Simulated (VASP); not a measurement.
# Sn3PbS4 (Cmmm) in VASP: notebook, part 2 of 2

VASP 6.6.1.

## 3. Single point, PBE (24.03 Å³/atom)

This run uses another cell than the first one, of 24.03 Å³/atom.

The input, INCAR:

```
SYSTEM = Sn3PbS4
PREC     = Accurate       ! precision mode
ENCUT    = 520            ! plane-wave cutoff, eV
EDIFF    = 1E-6           ! SCF threshold, eV
ISMEAR   = 0              ! smearing method
SIGMA    = 0.01           ! smearing width, eV
LREAL    = .FALSE.        ! projectors in reciprocal space
LASPH    = .TRUE.         ! aspherical terms in the spheres
NELM     = 80             ! most SCF steps
ALGO     = Normal         ! electronic algorithm
ISIF     = 2              ! what is computed and relaxed
LWAVE    = .FALSE.        ! write WAVECAR
LCHARG   = .TRUE.         ! write CHGCAR
GGA      = PE             ! functional
LELF     = .TRUE.         ! ELF
LVHAR    = .TRUE.       
NBANDS   = 50             ! bands
```

The input, KPOINTS:

```
regular mesh
0
G
  6 6 8
  0 0 0
```

The input, POSCAR:

```
Sn3PbS4
1.0
    4.0811023369     -5.7709649640      0.0000000000
    4.0811023369      5.7709649640      0.0000000000
    0.0000000000      0.0000000000      4.0804664921
Sn Pb S
3 1 4
Direct
    0.0000000000      0.5000000000      0.0000000000
    0.0000000000      0.0000000000      0.5000000000
    0.5000000000      0.0000000000      0.0000000000
    0.5000000000      0.5000000000      0.5000000000
    0.7561716864      0.7561716864      0.0000000000
    0.7530254435      0.2469745565      0.5000000000
    0.2469745565      0.7530254435      0.5000000000
    0.2438283136      0.2438283136      0.0000000000
```

Potentials or basis: VASP PAW PBE potentials, release 64 (Sn_d, Pb_d, S).

On the command line:

```bash
> cat potpaw_PBE.64/Sn_d/POTCAR potpaw_PBE.64/Pb_d/POTCAR potpaw_PBE.64/S/POTCAR > POTCAR
> mpirun -np 1 vasp_std > vasp.out
```

OUTCAR:

```text
SYSTEM = Sn3PbS4
   PREC = Accurate
   ENCUT = 520
   EDIFF = 1E-6
   ISMEAR = 0
   LREAL = .FALSE.
   LASPH = .TRUE.
   NELM = 80
   ISIF = 2
   GGA = PE

 ion  position               nearest neighbor table
   1  0.000  0.500  0.000-   6 2.89   7 2.89   6 2.89   7 2.89   5 2.89   8 2.89
   2  0.000  0.000  0.500-   5 2.85   8 2.85   5 2.85   8 2.85   7 2.85   6 2.85
   3  0.500  0.000  0.000-   6 2.89   7 2.89   6 2.89   7 2.89   5 2.89   8 2.89
   4  0.500  0.500  0.500-   6 2.92   7 2.92   5 2.92   8 2.92   5 2.92   8 2.92
   5  0.756  0.756  0.000-   2 2.85   2 2.85   3 2.89   1 2.89   4 2.92   4 2.92
   6  0.753  0.247  0.500-   2 2.85   1 2.89   3 2.89   1 2.89   3 2.89   4 2.92
   7  0.247  0.753  0.500-   2 2.85   1 2.89   3 2.89   1 2.89   3 2.89   4 2.92
   8  0.244  0.244  0.000-   2 2.85   2 2.85   3 2.89   1 2.89   4 2.92   4 2.92

  LATTYP: Found a base centered orthorhombic cell.
 ALAT       =     8.1622046738
 B/A-ratio  =     1.4140701427
 C/A-ratio  =     0.4999220989

  Lattice vectors:

 A1 = (   4.0811023369,  -5.7709649640,   0.0000000000)
 A2 = (   4.0811023369,   5.7709649640,   0.0000000000)
 A3 = (   0.0000000000,   0.0000000000,   4.0804664921)

Analysis of symmetry for initial positions (statically):
=====================================================================
 Subroutine PRICEL returns:
 Original cell was already a primitive cell.

 Routine SETGRP: Setting up the symmetry group for a
 base centered orthorhombic supercell.

 Subroutine GETGRP returns: Found  8 space group operations
 (whereof  8 operations were pure point group operations)
 out of a pool of  8 trial point group operations.

The static configuration has the point symmetry D_2h.

Analysis of symmetry for dynamics (positions and initial velocities):
=====================================================================
 Subroutine PRICEL returns:
 Original cell was already a primitive cell.

 Routine SETGRP: Setting up the symmetry group for a
 base centered orthorhombic supercell.

 Subroutine GETGRP returns: Found  8 space group operations
 (whereof  8 operations were pure point group operations)
 out of a pool of  8 trial point group operations.

The dynamic configuration has the point symmetry D_2h.

 Subroutine INISYM returns: Found  8 space group operations
 (whereof  8 operations are pure point group operations),
 and found     1 'primitive' translations

----------------------------------------------------------------------------------------

                                     Primitive cell

  volume of cell :     192.2055

  direct lattice vectors                    reciprocal lattice vectors
     4.081102337 -5.770964964  0.000000000     0.122515918 -0.086640623  0.000000000
     4.081102337  5.770964964  0.000000000     0.122515918  0.086640623  0.000000000
     0.000000000  0.000000000  4.080466492     0.000000000  0.000000000  0.245070019

  length of vectors
     7.068198703  7.068198703  4.080466492     0.150055816  0.150055816  0.245070019

  position of ions in fractional coordinates (direct lattice)
     0.000000000  0.500000000  0.000000000
     0.000000000  0.000000000  0.500000000
     0.500000000  0.000000000  0.000000000
     0.500000000  0.500000000  0.500000000
     0.756171686  0.756171686  0.000000000
     0.753025444  0.246974556  0.500000000
     0.246974556  0.753025444  0.500000000
     0.243828314  0.243828314  0.000000000
[... 64 lines left out ...]
 [... further k-points ...]
   k-points           NKPTS =     65   k-points in BZ     NKDIM =     65   number of bands    NBANDS=     50
   number of dos      NEDOS =    301   number of ions     NIONS =      8
   total plane-waves  NPLWV =  87480
   dimension x,y,z NGX =    54 NGY =   54 NGZ =   30
   dimension x,y,z NGXF=   108 NGYF=  108 NGZF=   60
   ions per type =               3   1   4
   NGX,Y,Z   is equivalent  to a cutoff of  12.70, 12.70, 12.22 a.u.
   NGXF,Y,Z  is equivalent  to a cutoff of  25.40, 25.40, 24.45 a.u.
 SYSTEM =  Sn3PbS4
   PREC   = accura    normal or accurate (medium, high low for compatibility)
   ISTART =      0    job   : 0-new  1-cont  2-samecut
   ICHARG =      2    charge: 1-file 2-atom 10-const
   ISPIN  =      1    spin polarized calculation?
   LNONCOLLINEAR =      F non collinear calculations
   LSORBIT =      F    spin-orbit coupling
   LASPH  =      T    aspherical Exc in radial PAW
   ENCUT  =  520.0 eV  38.22 Ry    6.18 a.u.  13.14 13.14  7.59*2*pi/ulx,y,z
   NELM   =     80;   NELMIN=  2; NELMDL= -5     # of ELM steps
   EDIFF  = 0.1E-05   stopping-criterion for ELM
   LREAL  =      F    real-space projection
   EDIFFG = 0.1E-04   stopping-criterion for IOM
   NSW    =      0    number of steps for IOM
   IBRION =     -1    ionic relax: 0-MD 1-quasi-New 2-CG
   NFREE  =      0    steps in history (QN), initial steepest desc. (CG)
   ISIF   =      2    stress and relaxation
   ISYM   =      2    0-nonsym 1-usesym 2-fastsym
   POTIM  = 0.5000    time-step for ionic-motion
   TEBEG  =    0.0;   TEEND  =   0.0 temperature during run
   PSTRESS=    0.0 pullay stress
   NELECT =      80.0000    total number of electrons
   NUPDOWN=      -1.0000    fix difference up-down
   EMIN   =  10.00;   EMAX   =-10.00  energy-range for DOS
   EFERMI =   0.00;   METHOD = LEGACY
   ISMEAR =     0;   SIGMA  =   0.01  broadening in eV -4-tet -1-fermi 0-gaus
   EFERMI_NEDOS =   21; number of points for ismear=-14 and -15
   IALGO  =     38    algorithm
   IMIX   =      4    mixing-type and parameters
     AMIX     =   0.40;   BMIX     =  1.00
     AMIX_MAG =   1.60;   BMIX_MAG =  1.00
  volume/ion in A,a.u.               =      24.03       162.13
  Fermi-wavevector in a.u.,A,eV,Ry     =   1.222314  2.309839 20.327817  1.494052
  Thomas-Fermi vector in A             =   2.357466
   LORBIT       =      0    0 simple, 1 ext, 2 COOP (PROOUT), +10 PAW based schemes
   GGA     = PE    functional components
   LHFCALC =     F    Hartree Fock is set to
   AEXX    =    0.0000 exact exchange contribution
   IVDW    =     0    specifies the selected vdW correction
   LEPSILON=     F    determine dielectric tensor
   LRPA    =     F    only Hartree local field effects (RPA)
 non-spin polarized calculation
 Gauss-broadening in eV      SIGMA  =   0.01
  energy-cutoff  :      520.00
  volume of cell :      192.21
 maximum number of plane-waves:      5212
 NGX is ok and might be reduce to    54

 number of electron      79.9999969 magnetization

 Free energy of the ion-electron system (eV)
  ---------------------------------------------------
  ext. energy  EPLUGINS =         0.00000000
  ---------------------------------------------------
  free energy    TOTEN  =       -34.94010724 eV

  energy without entropy =      -34.94010724  energy(sigma->0) =      -34.94010724

 E-fermi :   6.9244     XC(G=0):  -9.9364

 val. band max:        6.8831695444   @ k =   0.0000   0.0000   0.0000
 cond. band min:       7.2194486198   @ k =  -0.1667   0.1667   0.0000
 fundamental gap:      0.3362790754
 Fermi energy:         6.9243679492

 k-point     1 :       0.0000    0.0000    0.0000
  band No.  band energies     occupation
      1     -14.8091      2.00000
      2     -14.7984      2.00000
      3     -14.7967      2.00000
      4     -14.7906      2.00000
      5     -14.7852      2.00000
      6     -14.7808      2.00000
[... 1261 lines left out ...]
     49      10.5893      0.00000
     50      10.7611      0.00000

 [... further k-points ...]

------------------------ aborting loop because EDIFF is reached ----------------------------------------

  FORCE on cell =-STRESS in cart. coord.  units (eV):
  Direction    XX          YY          ZZ          XY          YZ          ZX
  --------------------------------------------------------------------------------------
  -------------------------------------------------------------------------------------
  Total        4.3811847      4.3815313      4.3778146      0.0000000      0.0000000      0.0000000
  in kB       36.5204748     36.5233637     36.4923822      0.0000000      0.0000000      0.0000000
  external PRESSURE =      36.5120736 kB  Pullay stress =       0.0000000 kB

 VOLUME and BASIS-vectors are now :
 -----------------------------------------------------------------------------
  energy-cutoff  :      520.00
  volume of cell :      192.21
      direct lattice vectors                 reciprocal lattice vectors
     4.081102337 -5.770964964  0.000000000     0.122515918 -0.086640623  0.000000000
     4.081102337  5.770964964  0.000000000     0.122515918  0.086640623  0.000000000
     0.000000000  0.000000000  4.080466492     0.000000000  0.000000000  0.245070019

 POSITION                                       TOTAL-FORCE (eV/Angst)
 -----------------------------------------------------------------------------------
      2.04055      2.88548      0.00000        -0.000000     -0.000000      0.000000
      0.00000      0.00000      2.04023        -0.000000     -0.000000      0.000000
      2.04055     -2.88548      0.00000        -0.000000     -0.000000      0.000000
      4.08110      0.00000      2.04023        -0.000000     -0.000000      0.000000
      6.17203      0.00000      0.00000        -0.001872     -0.000000      0.000000
      4.08110     -2.92040      2.04023        -0.000000      0.001479      0.000000
      4.08110      2.92040      2.04023        -0.000000     -0.001479     -0.000000
      1.99018      0.00000      0.00000         0.001872     -0.000000      0.000000
 -----------------------------------------------------------------------------------
    total drift:                               -0.000000     -0.000000      0.000000

  FREE ENERGIE OF THE ION-ELECTRON SYSTEM (eV)
  ---------------------------------------------------
  free  energy   TOTEN  =       -34.9401072439 eV

  energy  without entropy=      -34.9401072439  energy(sigma->0) =      -34.94010724
```

Wall time 12 min (1 thread of AMD EPYC (Zen 3), shared host); peak memory 0.61 GiB.

Results:

- Free energy: -34.9401 eV
- Pressure: 3.7 GPa
- Band gap on the k mesh: 0.34 eV (least direct gap 0.34 eV)

Caveat: the cell stands under pressure; spin-orbit coupling is left out, which moves the levels of the heavy elements.
